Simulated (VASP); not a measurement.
# Dy3GaS2 (P-6m2) in VASP: a series of runs

Dy3GaS2 is run at these levels: PBE; tasks: single point, relaxation of cell and atoms.

All numbers are computed with VASP 6.6.1; they aren't measurements. Logs are shortened: lines on timing, memory, paths and dates and some standing lists are left out, and cuts for length are marked.

**1. The cell of the first run**

The structure is hexagonal, space group P-6m2 (No. 187). Conventional cell: a = 3.810 Å, b = 3.810 Å, c = 11.094 Å, α = 90.00°, β = 90.00°, γ = 120.00°. Dy (site symmetry 3m) has 3 S at 2.83 Å and 3 Ga at 2.96 Å and 8 Dy at 3.56 to 3.96 Å within 4.0 Å. Dy (site symmetry -6m2) has 6 S at 2.83 Å and 8 Dy at 3.56 to 3.81 Å within 3.9 Å. Ga (site symmetry -6m2) has 6 Dy at 2.96 Å and 6 Ga at 3.81 Å within 3.9 Å. Within 3.9 Å of S (site symmetry 3m) lie 6 Dy at 2.83 Å and 7 S at 3.56 to 3.81 Å.

The cell was generated, and may not be a known phase.

**2. Single point, PBE**

The input, INCAR:

```
PREC = Accurate
ENCUT = 500
EDIFF = 1E-6
ISMEAR = 0
SIGMA = 0.1
LREAL = False
LASPH = True
NELM = 200
ALGO = Normal
ISIF = 2
LWAVE = False
LCHARG = False
GGA = PE
NBANDS = 35
GGA_COMPAT = False
LMAXMIX = 6
```

The input, KPOINTS:

```
regular mesh
0
Gamma
  6 6 2
```

The input, POSCAR:

```
Dy3GaS2
1.0
    3.8096536622      0.0000000000      0.0000000000
   -1.9048268311      3.2992568511      0.0000000000
    0.0000000000      0.0000000000     11.0937497895
Dy Ga S
3 1 2
Direct
    0.3333333333      0.6666666667      0.6786924486
    0.3333333333      0.6666666667      0.3213075514
    0.3333333333      0.6666666667      0.0000000000
    0.6666666667      0.3333333333      0.5000000000
    0.0000000000      0.0000000000      0.8395512321
    0.0000000000      0.0000000000      0.1604487679
```

Potentials or basis: VASP PAW PBE potentials, release 64 (Dy_3, Ga_d, S), 4f in core.

The run is started by

```sh
> cat potpaw_PBE.64/Dy_3/POTCAR potpaw_PBE.64/Ga_d/POTCAR potpaw_PBE.64/S/POTCAR > POTCAR
> mpirun -np 1 vasp_std > vasp.out
```

OUTCAR:

```text
PREC = Accurate
   ENCUT = 500
   EDIFF = 1E-6
   ISMEAR = 0
   LREAL = False
   LASPH = True
   NELM = 200
   ISIF = 2
   GGA = PE

 ion  position               nearest neighbor table
   1  0.333  0.667  0.679-   5 2.83   5 2.83   5 2.83   4 2.96   4 2.96   4 2.96   3 3.56
   2  0.333  0.667  0.321-   6 2.83   6 2.83   6 2.83   4 2.96   4 2.96   4 2.96   3 3.56
   3  0.333  0.667  0.000-   5 2.83   6 2.83   5 2.83   6 2.83   5 2.83   6 2.83   1 3.56   2 3.56

   4  0.667  0.333  0.500-   1 2.96   2 2.96   1 2.96   2 2.96   1 2.96   2 2.96
   5  0.000  0.000  0.840-   3 2.83   3 2.83   3 2.83   1 2.83   1 2.83   1 2.83
   6  0.000  0.000  0.160-   3 2.83   3 2.83   3 2.83   2 2.83   2 2.83   2 2.83

  LATTYP: Found a hexagonal cell.
 ALAT       =     3.8096536622
 C/A-ratio  =     2.9120100600

  Lattice vectors:

 A1 = (   3.8096536622,   0.0000000000,   0.0000000000)
 A2 = (  -1.9048268311,   3.2992568511,   0.0000000000)
 A3 = (   0.0000000000,   0.0000000000,  11.0937497895)

Analysis of symmetry for initial positions (statically):
=====================================================================
 Subroutine PRICEL returns:
 Original cell was already a primitive cell.

 Routine SETGRP: Setting up the symmetry group for a
 hexagonal supercell.

 Subroutine GETGRP returns: Found 12 space group operations
 (whereof 12 operations were pure point group operations)
 out of a pool of 24 trial point group operations.

The static configuration has the point symmetry D_3h.

Analysis of symmetry for dynamics (positions and initial velocities):
=====================================================================
 Subroutine PRICEL returns:
 Original cell was already a primitive cell.

 Routine SETGRP: Setting up the symmetry group for a
 hexagonal supercell.

 Subroutine GETGRP returns: Found 12 space group operations
 (whereof 12 operations were pure point group operations)
 out of a pool of 24 trial point group operations.

The dynamic configuration has the point symmetry D_3h.

 Subroutine INISYM returns: Found 12 space group operations
 (whereof 12 operations are pure point group operations),
 and found     1 'primitive' translations

----------------------------------------------------------------------------------------

                                     Primitive cell

  volume of cell :     139.4376

  direct lattice vectors                    reciprocal lattice vectors
     3.809653662  0.000000000  0.000000000     0.262491053  0.151549280  0.000000000
    -1.904826831  3.299256851  0.000000000     0.000000000  0.303098560  0.000000000
     0.000000000  0.000000000 11.093749790     0.000000000  0.000000000  0.090140847

  length of vectors
     3.809653662  3.809653662 11.093749790     0.303098560  0.303098560  0.090140847

  position of ions in fractional coordinates (direct lattice)
     0.333333333  0.666666667  0.678692449
     0.333333333  0.666666667  0.321307551
     0.333333333  0.666666667  0.000000000
     0.666666667  0.333333333  0.500000000
     0.000000000  0.000000000  0.839551232
     0.000000000  0.000000000  0.160448768

  ion indices of the primitive-cell ions
   primitive index   ion index
                 1           1
                 2           2
                 3           3
                 4           4
                 5           5
                 6           6

----------------------------------------------------------------------------------------

 KPOINTS: regular mesh

Automatic generation of k-mesh.
 Grid dimensions read from file:
 generate k-points for:    6    6    2

 Generating k-lattice:

  Cartesian coordinates                     Fractional coordinates (reciprocal lattice)
     0.043748509  0.025258213  0.000000000     0.166666667 -0.000000000  0.000000000
     0.000000000  0.050516427  0.000000000     0.000000000  0.166666667  0.000000000
     0.000000000  0.000000000  0.045070423     0.000000000  0.000000000  0.500000000

  Length of vectors
     0.050516427  0.050516427  0.045070423

  Shift w.r.t. Gamma in fractional coordinates (k-lattice)
     0.000000000  0.000000000  0.000000000

 Subroutine IBZKPT returns following result:
 ===========================================

 Found     14 irreducible k-points:

 Following reciprocal coordinates:
            Coordinates               Weight
  0.000000  0.000000  0.000000      1.000000
  0.166667  0.000000  0.000000      6.000000
  0.333333  0.000000  0.000000      6.000000
  0.500000  0.000000  0.000000      3.000000
  0.166667  0.166667  0.000000      6.000000
  0.333333  0.166667  0.000000     12.000000
  0.333333  0.333333  0.000000      2.000000
  0.000000  0.000000  0.500000      1.000000
  0.166667  0.000000  0.500000      6.000000
  0.333333  0.000000  0.500000      6.000000
  0.500000  0.000000  0.500000      3.000000
  0.166667  0.166667  0.500000      6.000000
  0.333333  0.166667  0.500000     12.000000
  0.333333  0.333333  0.500000      2.000000
   k-points           NKPTS =     14   k-points in BZ     NKDIM =     14   number of bands    NBANDS=     35
   number of dos      NEDOS =    301   number of ions     NIONS =      6
   total plane-waves  NPLWV =  65856
   dimension x,y,z NGX =    28 NGY =   28 NGZ =   84
   dimension x,y,z NGXF=    56 NGYF=   56 NGZF=  168
   ions per type =               3   1   2
   NGX,Y,Z   is equivalent  to a cutoff of  12.22, 12.22, 12.59 a.u.
   NGXF,Y,Z  is equivalent  to a cutoff of  24.44, 24.44, 25.18 a.u.
 SYSTEM =  unknown system
   PREC   = accura    normal or accurate (medium, high low for compatibility)
   ISTART =      0    job   : 0-new  1-cont  2-samecut
   ICHARG =      2    charge: 1-file 2-atom 10-const
   ISPIN  =      1    spin polarized calculation?
   LNONCOLLINEAR =      F non collinear calculations
   LSORBIT =      F    spin-orbit coupling
   LASPH  =      T    aspherical Exc in radial PAW
   ENCUT  =  500.0 eV  36.75 Ry    6.06 a.u.   6.95  6.95 20.23*2*pi/ulx,y,z
   NELM   =    200;   NELMIN=  2; NELMDL= -5     # of ELM steps
   EDIFF  = 0.1E-05   stopping-criterion for ELM
   LREAL  =      F    real-space projection
   EDIFFG = 0.1E-04   stopping-criterion for IOM
   NSW    =      0    number of steps for IOM
   IBRION =     -1    ionic relax: 0-MD 1-quasi-New 2-CG
   NFREE  =      0    steps in history (QN), initial steepest desc. (CG)
   ISIF   =      2    stress and relaxation
   ISYM   =      2    0-nonsym 1-usesym 2-fastsym
   POTIM  = 0.5000    time-step for ionic-motion
   TEBEG  =    0.0;   TEEND  =   0.0 temperature during run
   PSTRESS=    0.0 pullay stress
   NELECT =      52.0000    total number of electrons
   NUPDOWN=      -1.0000    fix difference up-down
   EMIN   =  10.00;   EMAX   =-10.00  energy-range for DOS
   EFERMI =   0.00;   METHOD = LEGACY
   ISMEAR =     0;   SIGMA  =   0.10  broadening in eV -4-tet -1-fermi 0-gaus
   EFERMI_NEDOS =   21; number of points for ismear=-14 and -15
   IALGO  =     38    algorithm
   IMIX   =      4    mixing-type and parameters
     AMIX     =   0.40;   BMIX     =  1.00
     AMIX_MAG =   1.60;   BMIX_MAG =  1.00
  volume/ion in A,a.u.               =      23.24       156.83
  Fermi-wavevector in a.u.,A,eV,Ry     =   1.178373  2.226801 18.892531  1.388562
  Thomas-Fermi vector in A             =   2.314703
   LORBIT       =      0    0 simple, 1 ext, 2 COOP (PROOUT), +10 PAW based schemes
   GGA     = PE    functional components
   LHFCALC =     F    Hartree Fock is set to
   AEXX    =    0.0000 exact exchange contribution
   IVDW    =     0    specifies the selected vdW correction
   LEPSILON=     F    determine dielectric tensor
   LRPA    =     F    only Hartree local field effects (RPA)
 non-spin polarized calculation
 Gauss-broadening in eV      SIGMA  =   0.10
  energy-cutoff  :      500.00
  volume of cell :      139.44
 maximum number of plane-waves:      3558
 NGX is ok and might be reduce to    28
   NGX = 13   NGY = 13   NGZ = 41

 number of electron      51.9999994 magnetization

 Free energy of the ion-electron system (eV)
  ---------------------------------------------------
  ext. energy  EPLUGINS =         0.00000000
  ---------------------------------------------------
  free energy    TOTEN  =       -33.06822745 eV

  energy without entropy =      -33.04806852  energy(sigma->0) =      -33.05814799

 E-fermi :   4.9658     XC(G=0): -10.3016

 val. band max:        4.9372949684   @ k =   0.1667   0.0000   0.0000
 cond. band min:       4.9989064654   @ k =   0.3333   0.1667   0.5000
 fundamental gap:      0.0616114970
 Fermi energy:         4.9658436303

 k-point     1 :       0.0000    0.0000    0.0000
  band No.  band energies     occupation
      1     -18.9087      2.00000
      2     -18.6786      2.00000
      3     -18.6786      2.00000
      4     -18.6547      2.00000
      5     -18.4916      2.00000
      6     -18.4679      2.00000
[... 27 lines left out ...]
     34       7.1851      0.00000
     35       8.0014      0.00000

 k-point     2 :       0.1667    0.0000    0.0000
  band No.  band energies     occupation
      1     -18.8845      2.00000
      2     -18.7644      2.00000
      3     -18.6964      2.00000
      4     -18.6356      2.00000
      5     -18.5442      2.00000
      6     -18.5394      2.00000
[... 27 lines left out ...]
     34       7.7792      0.00000
     35       8.0181      0.00000

 k-point     3 :       0.3333    0.0000    0.0000
  band No.  band energies     occupation
      1     -18.9264      2.00000
      2     -18.8351      2.00000
      3     -18.7317      2.00000
      4     -18.6939      2.00000
      5     -18.6852      2.00000
      6     -18.5988      2.00000
[... 27 lines left out ...]
     34       8.4584      0.00000
     35       8.5024      0.00000

 k-point     4 :       0.5000    0.0000    0.0000
  band No.  band energies     occupation
      1     -19.0046      2.00000
      2     -18.8088      2.00000
      3     -18.7651      2.00000
      4     -18.7576      2.00000
      5     -18.7492      2.00000
      6     -18.5816      2.00000
[... 27 lines left out ...]
     34       9.2091      0.00000
     35       9.5789      0.00000

 k-point     5 :       0.1667    0.1667    0.0000
  band No.  band energies     occupation
      1     -18.8715      2.00000
      2     -18.8476      2.00000
      3     -18.7386      2.00000
      4     -18.6438      2.00000
      5     -18.6352      2.00000
      6     -18.6071      2.00000
[... 258 lines left out ...]
 k-point    12 :       0.1667    0.1667    0.5000
  band No.  band energies     occupation
      1     -18.8712      2.00000
      2     -18.8613      2.00000
      3     -18.7386      2.00000
      4     -18.6446      2.00000
      5     -18.6349      2.00000
      6     -18.5388      2.00000
[... 27 lines left out ...]
     34       8.2077      0.00000
     35       8.5969      0.00000

 k-point    13 :       0.3333    0.1667    0.5000
  band No.  band energies     occupation
      1     -18.9646      2.00000
      2     -18.8217      2.00000
      3     -18.7912      2.00000
      4     -18.7313      2.00000
      5     -18.7168      2.00000
      6     -18.5768      2.00000
[... 27 lines left out ...]
     34       8.6293      0.00000
     35       9.0031      0.00000

 k-point    14 :       0.3333    0.3333    0.5000
  band No.  band energies     occupation
      1     -18.9317      2.00000
      2     -18.8738      2.00000
      3     -18.8076      2.00000
      4     -18.6868      2.00000
      5     -18.6758      2.00000
      6     -18.6689      2.00000
[... 27 lines left out ...]
     34       8.4558      0.00000
     35       8.5056      0.00000

------------------------ aborting loop because EDIFF is reached ----------------------------------------

  FORCE on cell =-STRESS in cart. coord.  units (eV):
  Direction    XX          YY          ZZ          XY          YZ          ZX
  --------------------------------------------------------------------------------------
  -------------------------------------------------------------------------------------
  Total       -0.5263401     -0.5263401     -0.1453274      0.0000000      0.0000000      0.0000000
  in kB       -6.0477954     -6.0477954     -1.6698523      0.0000000      0.0000000      0.0000000
  external PRESSURE =      -4.5884810 kB  Pullay stress =       0.0000000 kB

 VOLUME and BASIS-vectors are now :
 -----------------------------------------------------------------------------
  energy-cutoff  :      500.00
  volume of cell :      139.44
      direct lattice vectors                 reciprocal lattice vectors
     3.809653662  0.000000000  0.000000000     0.262491053  0.151549280  0.000000000
    -1.904826831  3.299256851  0.000000000     0.000000000  0.303098560  0.000000000
     0.000000000  0.000000000 11.093749790     0.000000000  0.000000000  0.090140847

 POSITION                                       TOTAL-FORCE (eV/Angst)
 -----------------------------------------------------------------------------------
     -0.00000      2.19950      7.52924        -0.000000     -0.000000      0.224849
     -0.00000      2.19950      3.56451        -0.000000      0.000000     -0.224849
     -0.00000      2.19950      0.00000        -0.000000      0.000000     -0.000000
      1.90483      1.09975      5.54687         0.000000      0.000000     -0.000000
      0.00000      0.00000      9.31377        -0.000000      0.000000     -0.000905
      0.00000      0.00000      1.77998        -0.000000      0.000000      0.000905
 -----------------------------------------------------------------------------------
    total drift:                               -0.000003      0.000002      0.000000

  FREE ENERGIE OF THE ION-ELECTRON SYSTEM (eV)
  ---------------------------------------------------
  free  energy   TOTEN  =       -33.0682274516 eV

  energy  without entropy=      -33.0480685191  energy(sigma->0) =      -33.05814799
```

Wall time 49 s (1 thread of AMD EPYC 9R45 (Zen 5), shared host); peak memory 0.24 GiB.

Results:

* Free energy: -33.0682 eV
* Pressure: -0.5 GPa
* Largest force: 0.225 eV/Å
* Band gap on the k mesh: zero (bands 26 and 27 overlap by 0.83 eV)

Forces on the atoms (eV/Å):
```
Dy   0.000  0.000  0.225
Dy   0.000  0.000 -0.225
Dy   0.000  0.000  0.000
Ga   0.000  0.000  0.000
S    0.000  0.000 -0.001
S    0.000  0.000  0.001
```

Stress tensor (GPa, compression positive):
```
-0.60  0.00  0.00
 0.00 -0.60  0.00
 0.00  0.00 -0.17
```

Caveat: spin-orbit coupling is left out, which moves the levels of the heavy elements; the 4f electrons are frozen in the core, so they carry no moment and show no levels; the run has no spin polarisation. With open d or f shells a metallic result of PBE can be an artefact of self-interaction; +U or a hybrid may open a gap.

[end of part 1 of 2]

The gap in the log of VASP goes by the Fermi energy; the results here count the filled bands.